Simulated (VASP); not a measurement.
# NbC (Fm-3m) in VASP: notebook

The runs below take NbC through single point, with LDA.

Everything below comes from runs of VASP 6.6.1. Logs are shortened: lines on timing, memory, paths and dates and some standing lists are left out, and cuts for length are marked.

## 1. The cell of the first run

It takes space group Fm-3m (No. 225, cubic). Conventional cell: a = 4.469 Å, b = 4.469 Å, c = 4.469 Å, α = 90.00°, β = 90.00°, γ = 90.00°. Within 3.0 Å of Nb (site symmetry m-3m) lie 6 C at 2.23 Å. Within 3.0 Å of C (site symmetry m-3m) lie 6 Nb at 2.23 Å.

## 2. Single point, LDA

Input file INCAR:

```
SYSTEM = NbC
PREC     = Accurate       ! precision mode
ENCUT    = 600            ! plane-wave cutoff, eV
EDIFF    = 1E-6           ! SCF threshold, eV
ISMEAR   = -1             ! smearing method
SIGMA    = 0.05           ! smearing width, eV
LREAL    = .False.        ! projectors in reciprocal space
LASPH    = .True.         ! aspherical terms in the spheres
NELM     = 120            ! most SCF steps
ALGO     = Normal         ! electronic algorithm
ISIF     = 2              ! what is computed and relaxed
LWAVE    = .False.        ! write WAVECAR
LCHARG   = .False.        ! write CHGCAR
GGA      = CA             ! functional
NBANDS   = 16             ! bands
GGA_COMPAT= .False.
```

Input file KPOINTS:

```
regular mesh
0
Gamma
  11 11 11
  0 0 0
```

Input file POSCAR:

```
NbC
1.0
    0.0000000000      2.2345500000      2.2345500000
    2.2345500000      0.0000000000      2.2345500000
    2.2345500000      2.2345500000      0.0000000000
Nb C
1 1
Direct
    0.0000000000      0.0000000000      0.0000000000
    0.5000000000      0.5000000000      0.5000000000
```

Potentials or basis: VASP PAW LDA potentials, release 64 (Nb_sv, C).

On the command line:

```sh
> cat potpaw_LDA.64/Nb_sv/POTCAR potpaw_LDA.64/C/POTCAR > POTCAR
> mpirun -np 1 vasp_std > vasp.out
```

OUTCAR:

```text
SYSTEM = NbC
   PREC = Accurate
   ENCUT = 600
   EDIFF = 1E-6
   ISMEAR = -1
   LREAL = .False.
   LASPH = .True.
   NELM = 120
   ISIF = 2
   GGA = CA

 ion  position               nearest neighbor table
   1  0.000  0.000  0.000-   2 2.23   2 2.23   2 2.23   2 2.23   2 2.23   2 2.23
   2  0.500  0.500  0.500-   1 2.23   1 2.23   1 2.23   1 2.23   1 2.23   1 2.23

  LATTYP: Found a face centered cubic cell.
 ALAT       =     4.4691000000

  Lattice vectors:

 A1 = (   0.0000000000,   2.2345500000,   2.2345500000)
 A2 = (   2.2345500000,   0.0000000000,   2.2345500000)
 A3 = (   2.2345500000,   2.2345500000,   0.0000000000)

Analysis of symmetry for initial positions (statically):
=====================================================================
 Subroutine PRICEL returns:
 Original cell was already a primitive cell.

 Routine SETGRP: Setting up the symmetry group for a
 face centered cubic supercell.

 Subroutine GETGRP returns: Found 48 space group operations
 (whereof 48 operations were pure point group operations)
 out of a pool of 48 trial point group operations.

The static configuration has the point symmetry O_h .

Analysis of symmetry for dynamics (positions and initial velocities):
=====================================================================
 Subroutine PRICEL returns:
 Original cell was already a primitive cell.

 Routine SETGRP: Setting up the symmetry group for a
 face centered cubic supercell.

 Subroutine GETGRP returns: Found 48 space group operations
 (whereof 48 operations were pure point group operations)
 out of a pool of 48 trial point group operations.

The dynamic configuration has the point symmetry O_h .

 Subroutine INISYM returns: Found 48 space group operations
 (whereof 48 operations are pure point group operations),
 and found     1 'primitive' translations

----------------------------------------------------------------------------------------

                                     Primitive cell

  volume of cell :      22.3152

  direct lattice vectors                    reciprocal lattice vectors
     0.000000000  2.234550000  2.234550000    -0.223758699  0.223758699  0.223758699
     2.234550000  0.000000000  2.234550000     0.223758699 -0.223758699  0.223758699
     2.234550000  2.234550000  0.000000000     0.223758699  0.223758699 -0.223758699

  length of vectors
     3.160130916  3.160130916  3.160130916     0.387561435  0.387561435  0.387561435

  position of ions in fractional coordinates (direct lattice)
     0.000000000  0.000000000  0.000000000
     0.500000000  0.500000000  0.500000000

  ion indices of the primitive-cell ions
   primitive index   ion index
                 1           1
                 2           2

----------------------------------------------------------------------------------------

 KPOINTS: regular mesh

Automatic generation of k-mesh.
 Grid dimensions read from file:
 generate k-points for:   11   11   11

 Generating k-lattice:

  Cartesian coordinates                     Fractional coordinates (reciprocal lattice)
    -0.020341700  0.020341700  0.020341700     0.090909091  0.000000000  0.000000000
     0.020341700 -0.020341700  0.020341700     0.000000000  0.090909091  0.000000000
     0.020341700  0.020341700 -0.020341700     0.000000000  0.000000000  0.090909091

  Length of vectors
     0.035232858  0.035232858  0.035232858

  Shift w.r.t. Gamma in fractional coordinates (k-lattice)
     0.000000000  0.000000000  0.000000000

 Subroutine IBZKPT returns following result:
 ===========================================

 Found     56 irreducible k-points:

 Following reciprocal coordinates:
            Coordinates               Weight
  0.000000  0.000000  0.000000      1.000000
  0.090909  0.000000  0.000000      8.000000
  0.181818  0.000000  0.000000      8.000000
  0.272727  0.000000  0.000000      8.000000
  0.363636  0.000000  0.000000      8.000000
  0.454545  0.000000  0.000000      8.000000
[... 16 lines left out ...]
 -0.272727  0.181818  0.000000     24.000000
 -0.181818  0.181818  0.000000     12.000000
 [... further k-points ...]
   k-points           NKPTS =     56   k-points in BZ     NKDIM =     56   number of bands    NBANDS=     16
   number of dos      NEDOS =    301   number of ions     NIONS =      2
   total plane-waves  NPLWV =  21952
   dimension x,y,z NGX =    28 NGY =   28 NGZ =   28
   dimension x,y,z NGXF=    56 NGYF=   56 NGZF=   56
   ions per type =               1   1
   NGX,Y,Z   is equivalent  to a cutoff of  14.73, 14.73, 14.73 a.u.
   NGXF,Y,Z  is equivalent  to a cutoff of  29.46, 29.46, 29.46 a.u.
 SYSTEM =  NbC
   PREC   = accura    normal or accurate (medium, high low for compatibility)
   ISTART =      0    job   : 0-new  1-cont  2-samecut
   ICHARG =      2    charge: 1-file 2-atom 10-const
   ISPIN  =      1    spin polarized calculation?
   LNONCOLLINEAR =      F non collinear calculations
   LSORBIT =      F    spin-orbit coupling
   LASPH  =      T    aspherical Exc in radial PAW
   ENCUT  =  600.0 eV  44.10 Ry    6.64 a.u.   6.31  6.31  6.31*2*pi/ulx,y,z
   NELM   =    120;   NELMIN=  2; NELMDL= -5     # of ELM steps
   EDIFF  = 0.1E-05   stopping-criterion for ELM
   LREAL  =      F    real-space projection
   EDIFFG = 0.1E-04   stopping-criterion for IOM
   NSW    =      0    number of steps for IOM
   IBRION =     -1    ionic relax: 0-MD 1-quasi-New 2-CG
   NFREE  =      0    steps in history (QN), initial steepest desc. (CG)
   ISIF   =      2    stress and relaxation
   ISYM   =      2    0-nonsym 1-usesym 2-fastsym
   POTIM  = 0.5000    time-step for ionic-motion
   TEBEG  =    0.0;   TEEND  =   0.0 temperature during run
   PSTRESS=    0.0 pullay stress
   NELECT =      17.0000    total number of electrons
   NUPDOWN=      -1.0000    fix difference up-down
   EMIN   =  10.00;   EMAX   =-10.00  energy-range for DOS
   EFERMI =   0.00;   METHOD = LEGACY
   ISMEAR =    -1;   SIGMA  =   0.05  broadening in eV -4-tet -1-fermi 0-gaus
   EFERMI_NEDOS =   21; number of points for ismear=-14 and -15
   IALGO  =     38    algorithm
   IMIX   =      4    mixing-type and parameters
     AMIX     =   0.40;   BMIX     =  1.00
     AMIX_MAG =   1.60;   BMIX_MAG =  1.00
  volume/ion in A,a.u.               =      11.16        75.30
  Fermi-wavevector in a.u.,A,eV,Ry     =   1.495172  2.825465 30.416346  2.235538
  Thomas-Fermi vector in A             =   2.607351
   LORBIT       =      0    0 simple, 1 ext, 2 COOP (PROOUT), +10 PAW based schemes
   GGA     = CA    functional components
   LHFCALC =     F    Hartree Fock is set to
   AEXX    =    0.0000 exact exchange contribution
   IVDW    =     0    specifies the selected vdW correction
   LEPSILON=     F    determine dielectric tensor
   LRPA    =     F    only Hartree local field effects (RPA)
 non-spin polarized calculation
  energy-cutoff  :      600.00
  volume of cell :       22.32
 maximum number of plane-waves:       757
 NGX is ok and might be reduce to    28
   NGX = 13   NGY = 13   NGZ = 13

 number of electron      17.0000001 magnetization

 Free energy of the ion-electron system (eV)
  ---------------------------------------------------
  ext. energy  EPLUGINS =         0.00000000
  ---------------------------------------------------
  free energy    TOTEN  =       -22.62987600 eV

  energy without entropy =      -22.62461956  energy(sigma->0) =      -22.62724778

 E-fermi :  12.5134     XC(G=0): -13.2924

 val. band max:       12.4162056386   @ k =  -0.0909   0.0909   0.0000
 cond. band min:      12.5261615780   @ k =  -0.1818   0.2727   0.0909
 fundamental gap:      0.1099559394
 Fermi energy:        12.5134065287

 k-point     1 :       0.0000    0.0000    0.0000
  band No.  band energies     occupation
      1     -42.9925      2.00000
      2     -18.8674      2.00000
      3     -18.8674      2.00000
      4     -18.8674      2.00000
      5      -0.8621      2.00000
      6      11.0916      2.00000
[... 8 lines left out ...]
     15      22.4260      0.00000
     16      34.7810      0.00000

 k-point     2 :       0.0909    0.0000    0.0000
  band No.  band energies     occupation
      1     -42.9838      2.00000
      2     -18.9398      2.00000
      3     -18.8742      2.00000
      4     -18.8742      2.00000
      5      -0.6514      2.00000
      6      10.2664      2.00000
[... 8 lines left out ...]
     15      22.9268      0.00000
     16      33.1976      0.00000

 k-point     3 :       0.1818    0.0000    0.0000
  band No.  band energies     occupation
      1     -42.9605      2.00000
      2     -19.1298      2.00000
      3     -18.8922      2.00000
      4     -18.8922      2.00000
      5      -0.0591      2.00000
      6       8.8712      2.00000
[... 8 lines left out ...]
     15      24.1273      0.00000
     16      31.0975      0.00000

 k-point     4 :       0.2727    0.0000    0.0000
  band No.  band energies     occupation
      1     -42.9299      2.00000
      2     -19.3705      2.00000
      3     -18.9157      2.00000
      4     -18.9157      2.00000
      5       0.8100      2.00000
      6       7.4276      2.00000
[... 8 lines left out ...]
     15      25.3001      0.00000
     16      28.9590      0.00000

 k-point     5 :       0.3636    0.0000    0.0000
  band No.  band energies     occupation
      1     -42.9015      2.00000
      2     -19.5842      2.00000
      3     -18.9371      2.00000
      4     -18.9371      2.00000
      5       1.8125      2.00000
      6       6.0968      2.00000
[... 8 lines left out ...]
     15      26.4633      0.00000
     16      26.6412      0.00000

 k-point     6 :       0.4545    0.0000    0.0000
  band No.  band energies     occupation
      1     -42.8845      2.00000
      2     -19.7080      2.00000
      3     -18.9498      2.00000
      4     -18.9498      2.00000
      5       2.7036      2.00000
      6       5.0651      2.00000
[... 8 lines left out ...]
     15      25.1507      0.00000
     16      25.1507      0.00000
[... 267 lines left out ...]
 k-point    21 :      -0.4545    0.1818    0.0000
  band No.  band energies     occupation
      1     -42.8687      2.00000
      2     -19.6318      2.00000
      3     -19.1207      2.00000
      4     -19.0031      2.00000
      5       2.1502      2.00000
      6       5.7534      2.00000
[... 8 lines left out ...]
     15      25.4807      0.00000
     16      26.6394      0.00000

 k-point    22 :      -0.3636    0.1818    0.0000
  band No.  band energies     occupation
      1     -42.8743      2.00000
      2     -19.5933      2.00000
      3     -19.1424      2.00000
      4     -18.9715      2.00000
      5       2.1433      2.00000
      6       5.7376      2.00000
[... 8 lines left out ...]
     15      25.2243      0.00000
     16      26.7190      0.00000

 k-point    23 :      -0.2727    0.1818    0.0000
  band No.  band energies     occupation
      1     -42.8933      2.00000
      2     -19.4813      2.00000
      3     -19.1235      2.00000
      4     -18.9338      2.00000
      5       1.6658      2.00000
      6       6.2717      2.00000
[... 8 lines left out ...]
     15      25.2854      0.00000
     16      26.7743      0.00000

 k-point    24 :      -0.1818    0.1818    0.0000
  band No.  band energies     occupation
      1     -42.9195      2.00000
      2     -19.3425      2.00000
      3     -19.0556      2.00000
      4     -18.9021      2.00000
      5       0.9753      2.00000
      6       7.1655      2.00000
[... 8 lines left out ...]
     15      25.2934      0.00000
     16      27.1999      0.00000

 [... further k-points ...]

------------------------ aborting loop because EDIFF is reached ----------------------------------------

  FORCE on cell =-STRESS in cart. coord.  units (eV):
  Direction    XX          YY          ZZ          XY          YZ          ZX
  --------------------------------------------------------------------------------------
  -------------------------------------------------------------------------------------
  Total       -1.2528321     -1.2528321     -1.2528321      0.0000000      0.0000000     -0.0000000
  in kB      -89.9504304    -89.9504304    -89.9504304      0.0000000      0.0000000     -0.0000000
  external PRESSURE =     -89.9504304 kB  Pullay stress =       0.0000000 kB

 VOLUME and BASIS-vectors are now :
 -----------------------------------------------------------------------------
  energy-cutoff  :      600.00
  volume of cell :       22.32
      direct lattice vectors                 reciprocal lattice vectors
     0.000000000  2.234550000  2.234550000    -0.223758699  0.223758699  0.223758699
     2.234550000  0.000000000  2.234550000     0.223758699 -0.223758699  0.223758699
     2.234550000  2.234550000  0.000000000     0.223758699  0.223758699 -0.223758699

 POSITION                                       TOTAL-FORCE (eV/Angst)
 -----------------------------------------------------------------------------------
      0.00000      0.00000      0.00000         0.000000     -0.000000     -0.000000
      2.23455      2.23455      2.23455        -0.000000      0.000000      0.000000
 -----------------------------------------------------------------------------------
    total drift:                               -0.000000      0.000000      0.000000

  FREE ENERGIE OF THE ION-ELECTRON SYSTEM (eV)
  ---------------------------------------------------
  free  energy   TOTEN  =       -22.6298760018 eV

  energy  without entropy=      -22.6246195564  energy(sigma->0) =      -22.62724778
```

Wall time 44 s (1 thread of Intel Xeon 8259CL, shared host); peak memory 0.16 GiB.

Results:

```yaml
Free_energy: -22.6299 eV
Pressure: -9.0 GPa
Band_gap_on_the_k_mesh: zero (an odd number of electrons rules out a gap without spin polarisation)
```

Caveat: the cell stands under tension.

## 3. Single point, LDA

Input file INCAR:

```
  PREC = Accurate
  ENCUT = 600
  EDIFF = 1E-6
  ISMEAR = -1
  SIGMA = 0.05
  LREAL = F
  LASPH = T
  NELM = 120
  ALGO = Normal
  ISIF = 2
  LWAVE = F
  LCHARG = T
  GGA = CA
  LELF = T
  LVHAR = T
  NBANDS = 16
  GGA_COMPAT = F
```

Input file KPOINTS:

```
regular mesh
0
Gamma
  11 11 11
```

POSCAR is that of step 2.

Potentials or basis: VASP PAW LDA potentials, release 64 (Nb_sv, C).

On the command line:

```sh
> cat potpaw_LDA.64/Nb_sv/POTCAR potpaw_LDA.64/C/POTCAR > POTCAR
> mpirun -np 1 vasp_std > vasp.out
```

It took 47 s on 1 thread of Intel Xeon 8259CL, shared host; peak memory 0.16 GiB.

Results (log left out):

```
Free energy            : -22.6299 eV
Pressure               : -9.0 GPa
Band gap on the k mesh : zero (an odd number of electrons rules out a gap without spin polarisation)
```

Levels at points of the mesh, in eV from the Fermi level:
| k point | band 6 | band 7 | band 8 | band 9 | band 10 | band 11 | band 12 | band 13 |
| --- | --- | --- | --- | --- | --- | --- | --- | --- |
| (0.00, 0.00, 0.00) | -1.42 | -1.42 | -1.42 | -0.30 | -0.30 | -0.30 | 0.26 | 0.26 |

Caveat: the cell stands under tension.

The gap in the log of VASP goes by the Fermi energy; the results here count the filled bands.